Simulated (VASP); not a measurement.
C, 2 atoms in the cell. The cell holds a slab with vacuum, 2 atoms: a = 2.466 Å, b = 2.466 Å, c = 17.304 Å, α = 90.00°, β = 90.00°, γ = 120.00°. 

| Quantity | Value |
| --- | --- |
| Program | VASP 6.6.1 |
| Task | single point |
| Functional | PBE |
| Dispersion | D3(BJ) |
| Potentials or basis | VASP PAW PBE potentials, release 64 (C) |
| Cutoff | 520 eV |
| k mesh | 15 × 15 × 1 |
| Occupations | gaussian, width 0.05 eV |
| Spin | no spin polarisation |
| Dipole correction | yes |
| Further INCAR settings | ALGO = Normal; EDIFF = 1e-06; NBANDS = 11; NELMDL = -8 |

Potentials or basis: VASP PAW PBE potentials, release 64 (C).

Command:

```bash
$ cat potpaw_PBE.64/C/POTCAR > POTCAR
$ mpirun -np 1 vasp_std > vasp.out
```

Hardware: 1 thread of Intel(R) Xeon(R) Processor (Emerald Rapids), on a shared host.

How long does it take, and how much memory?

Wall time 31 s on 1 thread of Intel(R) Xeon(R) Processor (Emerald Rapids) (shared host), peak memory 0.2 GiB. Counts: scf iterations 22, k points 27.
